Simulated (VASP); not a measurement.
# Ga (Fm-3m) in VASP: a series of runs

Ga is run at these levels: PBE; tasks: electric field gradients.

All numbers are computed with VASP 6.6.1; they aren't measurements. Logs are shortened: lines on timing, memory, paths and dates and some standing lists are left out, and cuts for length are marked.

### 1 The cell of the first run

The structure is cubic, space group Fm-3m (No. 225). Conventional cell: a = 4.149 Å, b = 4.149 Å, c = 4.149 Å, α = 90.00°, β = 90.00°, γ = 90.00°. Ga (site symmetry m-3m) has 12 Ga at 2.93 Å within 3.9 Å.

### 2 Electric field gradients, PBE (volume scaled by 0.9405)

The input, INCAR:

```
SYSTEM = Ga
PREC = Accurate
ENCUT = 520
EDIFF = 1E-8
ISMEAR = -1
SIGMA = 0.05
LREAL = .False.
LASPH = .True.
NELM = 80
ALGO = Normal
ISIF = 2
LWAVE = .False.
LCHARG = .False.
GGA = PE
LEFG = .True.
NBANDS = 12
```

The input, KPOINTS:

```
Automatic mesh
0
Gamma
  17 17 17
  0 0 0
```

The input, POSCAR:

```
Ga
1.0
    0.0000000000      2.0745588894      2.0745588894
    2.0745588894      0.0000000000      2.0745588894
    2.0745588894      2.0745588894      0.0000000000
Ga
1
Direct
    0.0000000000      0.0000000000      0.0000000000
```

Potentials or basis: VASP PAW PBE potentials, release 64 (Ga_d).

Started as:

```console
$ cat potpaw_PBE.64/Ga_d/POTCAR > POTCAR
$ mpirun -np 1 vasp_std > vasp.out
```

OUTCAR:

```text
SYSTEM = Ga
   PREC = Accurate
   ENCUT = 520
   EDIFF = 1E-8
   ISMEAR = -1
   LREAL = .False.
   LASPH = .True.
   NELM = 80
   ISIF = 2
   GGA = PE

 ion  position               nearest neighbor table
   1  0.000  0.000  0.000-

  LATTYP: Found a face centered cubic cell.
 ALAT       =     4.1491177788

  Lattice vectors:

 A1 = (   0.0000000000,   2.0745588894,   2.0745588894)
 A2 = (   2.0745588894,   0.0000000000,   2.0745588894)
 A3 = (   2.0745588894,   2.0745588894,   0.0000000000)

Analysis of symmetry for initial positions (statically):
=====================================================================
 Subroutine PRICEL returns:
 Original cell was already a primitive cell.

 Routine SETGRP: Setting up the symmetry group for a
 face centered cubic supercell.

 Subroutine GETGRP returns: Found 48 space group operations
 (whereof 48 operations were pure point group operations)
 out of a pool of 48 trial point group operations.

The static configuration has the point symmetry O_h .

Analysis of symmetry for dynamics (positions and initial velocities):
=====================================================================
 Subroutine PRICEL returns:
 Original cell was already a primitive cell.

 Routine SETGRP: Setting up the symmetry group for a
 face centered cubic supercell.

 Subroutine GETGRP returns: Found 48 space group operations
 (whereof 48 operations were pure point group operations)
 out of a pool of 48 trial point group operations.

The dynamic configuration has the point symmetry O_h .

 Subroutine INISYM returns: Found 48 space group operations
 (whereof 48 operations are pure point group operations),
 and found     1 'primitive' translations

----------------------------------------------------------------------------------------

                                     Primitive cell

  volume of cell :      17.8570

  direct lattice vectors                    reciprocal lattice vectors
     0.000000000  2.074558889  2.074558889    -0.241015091  0.241015091  0.241015091
     2.074558889  0.000000000  2.074558889     0.241015091 -0.241015091  0.241015091
     2.074558889  2.074558889  0.000000000     0.241015091  0.241015091 -0.241015091

  length of vectors
     2.933869317  2.933869317  2.933869317     0.417450383  0.417450383  0.417450383

  position of ions in fractional coordinates (direct lattice)
     0.000000000  0.000000000  0.000000000

  ion indices of the primitive-cell ions
   primitive index   ion index
                 1           1

----------------------------------------------------------------------------------------

 KPOINTS: Automatic mesh

Automatic generation of k-mesh.
 Grid dimensions read from file:
 generate k-points for:   17   17   17

 Generating k-lattice:

  Cartesian coordinates                     Fractional coordinates (reciprocal lattice)
    -0.014177358  0.014177358  0.014177358     0.058823529  0.000000000  0.000000000
     0.014177358 -0.014177358  0.014177358     0.000000000  0.058823529  0.000000000
     0.014177358  0.014177358 -0.014177358     0.000000000  0.000000000  0.058823529

  Length of vectors
     0.024555905  0.024555905  0.024555905

  Shift w.r.t. Gamma in fractional coordinates (k-lattice)
     0.000000000  0.000000000  0.000000000

 Subroutine IBZKPT returns following result:
 ===========================================

 Found    165 irreducible k-points:

 Following reciprocal coordinates:
            Coordinates               Weight
  0.000000  0.000000  0.000000      1.000000
  0.058824  0.000000  0.000000      8.000000
  0.117647  0.000000  0.000000      8.000000
  0.176471  0.000000  0.000000      8.000000
  0.235294  0.000000  0.000000      8.000000
  0.294118  0.000000  0.000000      8.000000
[... 16 lines left out ...]
 -0.176471  0.058824  0.000000     24.000000
 -0.117647  0.058824  0.000000     24.000000
 [... further k-points ...]
   k-points           NKPTS =    165   k-points in BZ     NKDIM =    165   number of bands    NBANDS=     12
   number of dos      NEDOS =    301   number of ions     NIONS =      1
   total plane-waves  NPLWV =  13824
   dimension x,y,z NGX =    24 NGY =   24 NGZ =   24
   dimension x,y,z NGXF=    48 NGYF=   48 NGZF=   48
   ions per type =               1
   NGX,Y,Z   is equivalent  to a cutoff of  13.60, 13.60, 13.60 a.u.
   NGXF,Y,Z  is equivalent  to a cutoff of  27.20, 27.20, 27.20 a.u.
 SYSTEM =  Ga
   PREC   = accura    normal or accurate (medium, high low for compatibility)
   ISTART =      0    job   : 0-new  1-cont  2-samecut
   ICHARG =      2    charge: 1-file 2-atom 10-const
   ISPIN  =      1    spin polarized calculation?
   LNONCOLLINEAR =      F non collinear calculations
   LSORBIT =      F    spin-orbit coupling
   LASPH  =      T    aspherical Exc in radial PAW
   ENCUT  =  520.0 eV  38.22 Ry    6.18 a.u.   5.46  5.46  5.46*2*pi/ulx,y,z
   NELM   =     80;   NELMIN=  2; NELMDL= -5     # of ELM steps
   EDIFF  = 0.1E-07   stopping-criterion for ELM
   LREAL  =      F    real-space projection
   EDIFFG = 0.1E-06   stopping-criterion for IOM
   NSW    =      0    number of steps for IOM
   IBRION =     -1    ionic relax: 0-MD 1-quasi-New 2-CG
   NFREE  =      0    steps in history (QN), initial steepest desc. (CG)
   ISIF   =      2    stress and relaxation
   ISYM   =      2    0-nonsym 1-usesym 2-fastsym
   POTIM  = 0.5000    time-step for ionic-motion
   TEBEG  =    0.0;   TEEND  =   0.0 temperature during run
   PSTRESS=    0.0 pullay stress
   NELECT =      13.0000    total number of electrons
   NUPDOWN=      -1.0000    fix difference up-down
   EMIN   =  10.00;   EMAX   =-10.00  energy-range for DOS
   EFERMI =   0.00;   METHOD = LEGACY
   ISMEAR =    -1;   SIGMA  =   0.05  broadening in eV -4-tet -1-fermi 0-gaus
   EFERMI_NEDOS =   21; number of points for ismear=-14 and -15
   IALGO  =     38    algorithm
   IMIX   =      4    mixing-type and parameters
     AMIX     =   0.40;   BMIX     =  1.00
     AMIX_MAG =   1.60;   BMIX_MAG =  1.00
  volume/ion in A,a.u.               =      17.86       120.50
  Fermi-wavevector in a.u.,A,eV,Ry     =   1.472720  2.783037 29.509733  2.168904
  Thomas-Fermi vector in A             =   2.587700
   LORBIT       =      0    0 simple, 1 ext, 2 COOP (PROOUT), +10 PAW based schemes
   GGA     = PE    functional components
[... 5 lines left out ...]
 non-spin polarized calculation
  energy-cutoff  :      520.00
  volume of cell :       17.86
 maximum number of plane-waves:       531
 NGX is ok and might be reduce to    24
   NGX = 11   NGY = 11   NGZ = 11

 number of electron      12.9999991 magnetization

 Free energy of the ion-electron system (eV)
  ---------------------------------------------------
  ext. energy  EPLUGINS =         0.00000000
  ---------------------------------------------------
  free energy    TOTEN  =        -2.87637822 eV

  energy without entropy =       -2.87352717  energy(sigma->0) =       -2.87495269

 E-fermi :   6.1007     XC(G=0): -11.2968

 val. band max:        6.0469923378   @ k =   0.3529   0.0000   0.0000
 cond. band min:       6.1317731258   @ k =  -0.2941   0.4706   0.2353
 fundamental gap:      0.0847807880
 Fermi energy:         6.1006949893

 k-point     1 :       0.0000    0.0000    0.0000
  band No.  band energies     occupation
      1      -8.8702      2.00000
      2      -8.8702      2.00000
      3      -8.8702      2.00000
      4      -8.7317      2.00000
      5      -8.7317      2.00000
      6      -5.3920      2.00000
      7      18.9256      0.00000
      8      18.9256      0.00000
      9      18.9256      0.00000
     10      22.2206      0.00000
     11      22.6628      0.00000
     12      22.6628      0.00000

 k-point     2 :       0.0588    0.0000    0.0000
  band No.  band energies     occupation
      1      -8.8717      2.00000
      2      -8.8654      2.00000
      3      -8.8654      2.00000
      4      -8.7326      2.00000
      5      -8.7326      2.00000
      6      -5.2995      2.00000
      7      17.6816      0.00000
      8      18.7107      0.00000
      9      18.7107      0.00000
     10      21.3975      0.00000
     11      23.0117      0.00000
     12      23.0117      0.00000
[... 316 lines left out ...]
 k-point    24 :      -0.1176    0.0588    0.0000
  band No.  band energies     occupation
      1      -8.8820      2.00000
      2      -8.8457      2.00000
      3      -8.8428      2.00000
      4      -8.7443      2.00000
      5      -8.7227      2.00000
      6      -4.8026      2.00000
      7      14.5458      0.00000
      8      16.3519      0.00000
      9      18.9150      0.00000
     10      21.3515      0.00000
     11      23.3349      0.00000
     12      24.8287      0.00000

 [... further k-points ...]

------------------------ aborting loop because EDIFF is reached ----------------------------------------

  FORCE on cell =-STRESS in cart. coord.  units (eV):
  Direction    XX          YY          ZZ          XY          YZ          ZX
  --------------------------------------------------------------------------------------
  -------------------------------------------------------------------------------------
  Total        0.3849143      0.3849143      0.3849143      0.0000000     -0.0000000      0.0000000
  in kB       34.5356270     34.5356270     34.5356270      0.0000000     -0.0000000      0.0000000
  external PRESSURE =      34.5356270 kB  Pullay stress =       0.0000000 kB

 VOLUME and BASIS-vectors are now :
 -----------------------------------------------------------------------------
  energy-cutoff  :      520.00
  volume of cell :       17.86
      direct lattice vectors                 reciprocal lattice vectors
     0.000000000  2.074558889  2.074558889    -0.241015091  0.241015091  0.241015091
     2.074558889  0.000000000  2.074558889     0.241015091 -0.241015091  0.241015091
     2.074558889  2.074558889  0.000000000     0.241015091  0.241015091 -0.241015091

 POSITION                                       TOTAL-FORCE (eV/Angst)
 -----------------------------------------------------------------------------------
      0.00000      0.00000      0.00000         0.000000      0.000000      0.000000
 -----------------------------------------------------------------------------------
    total drift:                               -0.000000      0.000000     -0.000000

  FREE ENERGIE OF THE ION-ELECTRON SYSTEM (eV)
  ---------------------------------------------------
  free  energy   TOTEN  =        -2.8763782154 eV

  energy  without entropy=       -2.8735271674  energy(sigma->0) =       -2.87495269

 Electric field gradients (V/A^2)
---------------------------------------------------------------------
 ion       V_xx      V_yy      V_zz      V_xy      V_xz      V_yz
---------------------------------------------------------------------
   1      -0.000     0.000     0.000     0.002     0.002     0.002
---------------------------------------------------------------------

 Electric field gradients after diagonalization (V/A^2)
 (convention: |V_zz| > |V_xx| > |V_yy|)
----------------------------------------------------------------------
 ion       V_xx      V_yy      V_zz     asymmetry (V_yy - V_xx)/ V_zz
----------------------------------------------------------------------
   1      -0.002    -0.002     0.004       0.000
----------------------------------------------------------------------

           NMR quadrupolar parameters

 Cq : quadrupolar parameter    Cq=e*Q*V_zz/h
 eta: asymmetry parameters     (V_yy - V_xx)/ V_zz
 Q  : nuclear electric quadrupole moment in mb (millibarn)
----------------------------------------------------------------------
 ion       Cq(MHz)       eta       Q (mb)
----------------------------------------------------------------------
   1       0.000       0.000       1.000
----------------------------------------------------------------------
```

Wall time 23 s (1 thread of Intel Xeon Platinum 8488C (Sapphire Rapids), shared host); peak memory 0.16 GiB.

Results:

```yaml
Free_energy: -2.8764 eV
Pressure: 3.5 GPa
```

Levels at points of the mesh, in eV from the Fermi level:
```tsv
k point	band 2	band 3	band 4	band 5	band 6	band 7	band 8	band 9	band 10	band 11
(0.00, 0.00, 0.00)	-14.97	-14.97	-14.83	-14.83	-11.49	12.82	12.82	12.82	16.12	16.56
```

Caveat: without QUAD_EFG the Cq values of the log hold for a quadrupole moment of 1 mb, not for the nuclei.

### 3 Electric field gradients, PBE (volume scaled by 0.9405)

The input, INCAR:

```
PREC = Accurate
ENCUT = 520
EDIFF = 1E-8
ISMEAR = -1
SIGMA = 0.05
LREAL = False
LASPH = True
NELM = 60
ALGO = Normal
ISIF = 2
LWAVE = False
LCHARG = False
GGA = PE
LEFG = True
NBANDS = 12
```

The input, KPOINTS:

```
regular mesh
0
Gamma
  17 17 17
```

POSCAR is that of step 2.

Potentials or basis: VASP PAW PBE potentials, release 64 (Ga_d).

Started as:

```console
$ cat potpaw_PBE.64/Ga_d/POTCAR > POTCAR
$ mpirun -np 1 vasp_std > vasp.out
```

OUTCAR:

```text
PREC = Accurate
   ENCUT = 520
   EDIFF = 1E-8
   ISMEAR = -1
   LREAL = False
   LASPH = True
   NELM = 60
   ISIF = 2
   GGA = PE

 ion  position               nearest neighbor table
   1  0.000  0.000  0.000-

  LATTYP: Found a face centered cubic cell.
 ALAT       =     4.1491177788

  Lattice vectors:

 A1 = (   0.0000000000,   2.0745588894,   2.0745588894)
 A2 = (   2.0745588894,   0.0000000000,   2.0745588894)
[... 566 lines left out ...]
    total drift:                               -0.000000      0.000000     -0.000000

  FREE ENERGIE OF THE ION-ELECTRON SYSTEM (eV)
  ---------------------------------------------------
  free  energy   TOTEN  =        -2.8763782154 eV

  energy  without entropy=       -2.8735271674  energy(sigma->0) =       -2.87495269

 Electric field gradients (V/A^2)
---------------------------------------------------------------------
 ion       V_xx      V_yy      V_zz      V_xy      V_xz      V_yz
---------------------------------------------------------------------
   1      -0.000     0.000     0.000     0.002     0.002     0.002
---------------------------------------------------------------------

 Electric field gradients after diagonalization (V/A^2)
 (convention: |V_zz| > |V_xx| > |V_yy|)
----------------------------------------------------------------------
 ion       V_xx      V_yy      V_zz     asymmetry (V_yy - V_xx)/ V_zz
----------------------------------------------------------------------
   1      -0.002    -0.002     0.004       0.000
----------------------------------------------------------------------

           NMR quadrupolar parameters

 Cq : quadrupolar parameter    Cq=e*Q*V_zz/h
 eta: asymmetry parameters     (V_yy - V_xx)/ V_zz
 Q  : nuclear electric quadrupole moment in mb (millibarn)
----------------------------------------------------------------------
 ion       Cq(MHz)       eta       Q (mb)
----------------------------------------------------------------------
   1       0.000       0.000       1.000
----------------------------------------------------------------------
```

Wall time 24 s (1 thread of Intel Xeon Platinum 8488C (Sapphire Rapids), shared host); peak memory 0.16 GiB.

What came out:

| Quantity | Value |
| --- | --- |
| Free energy | -2.8764 eV |
| Pressure | 3.5 GPa |

Caveat: without QUAD_EFG the Cq values of the log hold for a quadrupole moment of 1 mb, not for the nuclei.
